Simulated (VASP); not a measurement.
# BN (F-43m) in VASP: vibrations by perturbation theory with PBE

Aim: the vibrations by perturbation theory of BN with PBE.

Everything below comes from runs of VASP 6.6.1. Logs are shortened: lines on timing, memory, paths and dates and some standing lists are left out, and cuts for length are marked.

### 1 The cell of the first run

It takes space group F-43m (No. 216, cubic). The conventional cell has a = 3.625 Å, b = 3.625 Å, c = 3.625 Å, α = 90.00°, β = 90.00°, γ = 90.00°. B (site symmetry -43m) has 4 N at 1.57 Å within 2.1 Å. Within 2.1 Å of N (site symmetry -43m) lie 4 B at 1.57 Å.

### 2 Vibrations by perturbation theory, PBE

Contents of INCAR:

```
SYSTEM = BN
ALGO = Normal
EDIFF = 1E-8
ENCUT = 600
GGA = PE
GGA_COMPAT = .FALSE.
IBRION = 8
ISIF = 2
ISMEAR = 0
LASPH = .TRUE.
LCHARG = .FALSE.
LEPSILON = .TRUE.
LREAL = .FALSE.
LWAVE = .FALSE.
NBANDS = 11
NELM = 120
NSW = 1
PREC = Accurate
SIGMA = 0.01
```

Contents of KPOINTS:

```
k-points
0
G
  12 12 12
  0 0 0
```

Contents of POSCAR:

```
BN
1.0
    0.0000000000      1.8123485131      1.8123485131
    1.8123485131      0.0000000000      1.8123485131
    1.8123485131      1.8123485131      0.0000000000
B N
1 1
Direct
    0.0000000000      0.0000000000      0.0000000000
    0.2500000000      0.2500000000      0.2500000000
```

Potentials or basis: VASP PAW PBE potentials, release 64 (B, N).

The run is started by

```console
$ cat potpaw_PBE.64/B/POTCAR potpaw_PBE.64/N/POTCAR > POTCAR
$ mpirun -np 1 vasp_std > vasp.out
```

OUTCAR:

```text
SYSTEM = BN
   EDIFF = 1E-8
   ENCUT = 600
   GGA = PE
   IBRION = 8
   ISIF = 2
   ISMEAR = 0
   LASPH = .TRUE.
   LEPSILON = .TRUE.
   LREAL = .FALSE.
   NELM = 120
   NSW = 1
   PREC = Accurate

 ion  position               nearest neighbor table
   1  0.000  0.000  0.000-   2 1.57   2 1.57   2 1.57   2 1.57
   2  0.250  0.250  0.250-   1 1.57   1 1.57   1 1.57   1 1.57

  LATTYP: Found a face centered cubic cell.
 ALAT       =     3.6246970262

  Lattice vectors:

 A1 = (   0.0000000000,   1.8123485131,   1.8123485131)
 A2 = (   1.8123485131,   0.0000000000,   1.8123485131)
 A3 = (   1.8123485131,   1.8123485131,   0.0000000000)

Analysis of symmetry for initial positions (statically):
=====================================================================
 Subroutine PRICEL returns:
 Original cell was already a primitive cell.

 Routine SETGRP: Setting up the symmetry group for a
 face centered cubic supercell.

 Subroutine GETGRP returns: Found 24 space group operations
 (whereof 24 operations were pure point group operations)
 out of a pool of 48 trial point group operations.

The static configuration has the point symmetry T_d .

Analysis of symmetry for dynamics (positions and initial velocities):
=====================================================================
 Subroutine PRICEL returns:
 Original cell was already a primitive cell.

 Routine SETGRP: Setting up the symmetry group for a
 face centered cubic supercell.

 Subroutine GETGRP returns: Found 24 space group operations
 (whereof 24 operations were pure point group operations)
 out of a pool of 48 trial point group operations.

The dynamic configuration has the point symmetry T_d .

 Subroutine INISYM returns: Found 24 space group operations
 (whereof 24 operations are pure point group operations),
 and found     1 'primitive' translations

----------------------------------------------------------------------------------------

                                     Primitive cell

  volume of cell :      11.9057

  direct lattice vectors                    reciprocal lattice vectors
     0.000000000  1.812348513  1.812348513    -0.275885127  0.275885127  0.275885127
     1.812348513  0.000000000  1.812348513     0.275885127 -0.275885127  0.275885127
     1.812348513  1.812348513  0.000000000     0.275885127  0.275885127 -0.275885127

  length of vectors
     2.563047847  2.563047847  2.563047847     0.477847057  0.477847057  0.477847057

  position of ions in fractional coordinates (direct lattice)
     0.000000000  0.000000000  0.000000000
     0.250000000  0.250000000  0.250000000

  ion indices of the primitive-cell ions
   primitive index   ion index
                 1           1
                 2           2

----------------------------------------------------------------------------------------

 KPOINTS: k-points

Automatic generation of k-mesh.
 Grid dimensions read from file:
 generate k-points for:   12   12   12

 Generating k-lattice:

  Cartesian coordinates                     Fractional coordinates (reciprocal lattice)
    -0.022990427  0.022990427  0.022990427     0.083333333  0.000000000  0.000000000
     0.022990427 -0.022990427  0.022990427     0.000000000  0.083333333  0.000000000
     0.022990427  0.022990427 -0.022990427     0.000000000  0.000000000  0.083333333

  Length of vectors
     0.039820588  0.039820588  0.039820588

  Shift w.r.t. Gamma in fractional coordinates (k-lattice)
     0.000000000  0.000000000  0.000000000

 Subroutine IBZKPT returns following result:
 ===========================================

 Found     72 irreducible k-points:

 Following reciprocal coordinates:
[... 441 lines left out ...]
  energy-cutoff  :      600.00
  volume of cell :       11.91
      direct lattice vectors                 reciprocal lattice vectors
     0.000000000  1.812348513  1.812348513    -0.275885127  0.275885127  0.275885127
     1.812348513  0.000000000  1.812348513     0.275885127 -0.275885127  0.275885127
     1.812348513  1.812348513  0.000000000     0.275885127  0.275885127 -0.275885127

 POSITION                                       TOTAL-FORCE (eV/Angst)
 -----------------------------------------------------------------------------------
      0.00000      0.00000      0.00000        -0.000000      0.000000     -0.000000
      0.90617      0.90617      0.90617         0.000000     -0.000000      0.000000
 -----------------------------------------------------------------------------------
    total drift:                                0.000000      0.000000      0.000000

  FREE ENERGIE OF THE ION-ELECTRON SYSTEM (eV)
  ---------------------------------------------------
  free  energy   TOTEN  =       -17.4546294718 eV

  energy  without entropy=      -17.4546294718  energy(sigma->0) =      -17.45462947

 HEAD OF MICROSCOPIC STATIC DIELECTRIC TENSOR (INDEPENDENT PARTICLE, excluding Hartree and local field effects)
 ------------------------------------------------------
           4.707852     0.000000    -0.000000
           0.000000     4.707852     0.000000
          -0.000000     0.000000     4.707852
 ------------------------------------------------------

 Free energy of the ion-electron system (eV)
  ---------------------------------------------------
  ---------------------------------------------------
  free energy    TOTEN  =        -0.12867074 eV

  energy without entropy =       -0.12867074

------------------------ aborting loop because EDIFF is reached ----------------------------------------

--------------------------------------- Ionic step        2  -------------------------------------------

------------------------ aborting loop because EDIFF is reached ----------------------------------------

--------------------------------------- Ionic step        3  -------------------------------------------

------------------------ aborting loop because EDIFF is reached ----------------------------------------

 PIEZOELECTRIC TENSOR FIELD DIRECTION 3  (e Angst)
 -----------------------------------------------------------------------------
    -0.00032 -0.77130  0.00000           ( -0.00000 -0.00440  0.00000)
    -0.77130 -0.00032  0.00000           ( -0.00440 -0.00000  0.00000)
     0.00000  0.00000  0.00025           (  0.00000  0.00000 -0.00000)

 PIEZOELECTRIC TENSOR FIELD DIRECTION 3  (C/m^2)
 -----------------------------------------------------------------------------
    -0.00043 -1.03795  0.00000
    -1.03795 -0.00043  0.00000
     0.00000  0.00000  0.00033

--------------------------------------- Ionic step        4  -------------------------------------------

------------------------ aborting loop because EDIFF is reached ----------------------------------------

[... ionic steps 5 to 6 ...]

--------------------------------------- Ionic step        7  -------------------------------------------

 Free energy of the ion-electron system (eV)
  ---------------------------------------------------
  ---------------------------------------------------
  free energy    TOTEN  =        -0.23046347 eV

  energy without entropy =       -0.23046347

------------------------ aborting loop because EDIFF is reached ----------------------------------------

 INTERNAL STRAIN TENSOR  FOR ION    2  DIRECTION 1   (eV/Angst):
 -----------------------------------------------------------------------------
    -0.01417  0.00000  0.00000
     0.00000  0.00815 -1.43114
     0.00000 -1.43114  0.00815

 MACROSCOPIC STATIC DIELECTRIC TENSOR (including local field effects in DFT)
 ------------------------------------------------------
           4.614239    -0.000000     0.000000
          -0.000000     4.614239     0.000000
           0.000000    -0.000000     4.614239
 ------------------------------------------------------

 PIEZOELECTRIC TENSOR (including local field effects)  for field in x, y, z        (e  Angst)
          XX          YY          ZZ          XY          YZ          ZX
  --------------------------------------------------------------------------------
  x     0.00000    -0.00000    -0.00000     0.00000    -0.77161     0.00000
  y     0.00000    -0.00000     0.00000     0.00000     0.00000    -0.77161
  z    -0.00000    -0.00000     0.00000    -0.77161     0.00000     0.00000

 PIEZOELECTRIC TENSOR (including local field effects)  for field in x, y, z        (C/m^2)
          XX          YY          ZZ          XY          YZ          ZX
  --------------------------------------------------------------------------------
  x     0.00000    -0.00000    -0.00000     0.00000    -1.03837     0.00000
  y     0.00000    -0.00000     0.00000     0.00000     0.00000    -1.03837
  z    -0.00000    -0.00000     0.00000    -1.03837     0.00000     0.00000

 BORN EFFECTIVE CHARGES (including local field effects) (in |e|, cummulative output)
 ---------------------------------------------------------------------------------
 ion    1
    1     1.91101     0.00000     0.00000
    2     0.00000     1.91101     0.00000
    3     0.00000     0.00000     1.91101
 ion    2
    1    -1.91101     0.00000    -0.00000
    2     0.00000    -1.91101    -0.00000
    3     0.00000    -0.00000    -1.91101

 INTERNAL STRAIN TENSOR FOR ION    2 for displacements in x,y,z  (eV/Angst):
          X           Y           Z          XY          YZ          ZX
  --------------------------------------------------------------------------------
  x    -0.00000     0.00000    -0.00000     0.00000    -1.43114     0.00000
  y     0.00000    -0.00000    -0.00000     0.00000     0.00000    -1.43114
  z     0.00000    -0.00000    -0.00000    -1.43114     0.00000     0.00000

 SECOND DERIVATIVES (NOT SYMMETRIZED)
 ------------------------------------
               1X          1Y          1Z          2X          2Y          2Z
  1X   -23.780892    0.000000    0.000000   23.780892    0.000000    0.000000
  1Y     0.000000  -23.780892    0.000000    0.000000   23.780892    0.000000
  1Z     0.000000    0.000000  -23.780892    0.000000    0.000000   23.780892
  2X    23.783148    0.000000    0.000000  -23.783148    0.000000    0.000000
  2Y     0.000000   23.783148    0.000000    0.000000  -23.783148    0.000000
  2Z     0.000000    0.000000   23.783148    0.000000    0.000000  -23.783148

 Eigenvectors and eigenvalues of the dynamical matrix
 ----------------------------------------------------

   1 f  =   30.866842 THz   193.942086 2PiTHz 1029.607011 cm-1   127.654942 meV
             X         Y         Z           dx          dy          dz
      0.000000  0.000000  0.000000     0.751172    0.000000    0.000000
      0.906174  0.906174  0.906174    -0.660106    0.000000    0.000000
[... 21 lines left out ...]
   6 f/i=    0.000726 THz     0.004561 2PiTHz    0.024214 cm-1     0.003002 meV
             X         Y         Z           dx          dy          dz
      0.000000  0.000000  0.000000    -0.033430    0.264106    0.604045
      0.906174  0.906174  0.906174    -0.038042    0.300542    0.687377

--------------------------------------------------------------------------------------------------------

 MACROSCOPIC STATIC DIELECTRIC TENSOR IONIC CONTRIBUTION
 ------------------------------------------------------
           2.333921    -0.000000    -0.000000
          -0.000000     2.333921    -0.000000
          -0.000000    -0.000000     2.333921
 ------------------------------------------------------

 ELASTIC MODULI CONTR FROM IONIC RELAXATION (kBar)
 Direction    XX          YY          ZZ          XY          YZ          ZX
 --------------------------------------------------------------------------------
 XX          -0.0000      0.0000     -0.0000      0.0000     -0.0000      0.0000
 YY           0.0000     -0.0000      0.0000     -0.0000      0.0000     -0.0000
 ZZ          -0.0000      0.0000     -0.0000     -0.0000     -0.0000     -0.0000
 XY           0.0000     -0.0000     -0.0000    -10.1917      0.0000      0.0000
 YZ          -0.0000      0.0000     -0.0000      0.0000    -10.1917      0.0000
 ZX           0.0000     -0.0000     -0.0000      0.0000     -0.0000    -10.1917
 --------------------------------------------------------------------------------

 PIEZOELECTRIC TENSOR IONIC CONTR  for field in x, y, z        (C/m^2)
          XX          YY          ZZ          XY          YZ          ZX
  --------------------------------------------------------------------------------
  x     0.00000    -0.00000     0.00000    -0.00000     0.14512    -0.00000
  y    -0.00000     0.00000     0.00000    -0.00000     0.00000     0.14512
  z    -0.00000     0.00000     0.00000     0.14512    -0.00000    -0.00000
```

It took 5.5 min on 1 thread of Intel Xeon 8481C, shared host; peak memory 0.22 GiB.

What came out:

```yaml
Electronic_dielectric_tensor_diagonal: 4.61
Born_charges_mean_of_the_diagonal: B +1.91; N -1.91 e
Highest_phonon_frequency_at_Γ_LO-TO_splitting_left_out: 1030 cm⁻¹
```

Phonon frequencies in cm⁻¹ (negative: imaginary):
```
              q point           frequencies
(0.000, 0.000, 0.000)  0 0 0 1030 1030 1030
```

Electronic dielectric tensor:
```
4.61 0.00 0.00
0.00 4.61 0.00
0.00 0.00 4.61
```

Born effective charge tensors (e):
atom 1, B
```
1.91 0.00 0.00
0.00 1.91 0.00
0.00 0.00 1.91
```
atom 2, N
```
-1.91  0.00  0.00
 0.00 -1.91  0.00
 0.00  0.00 -1.91
```
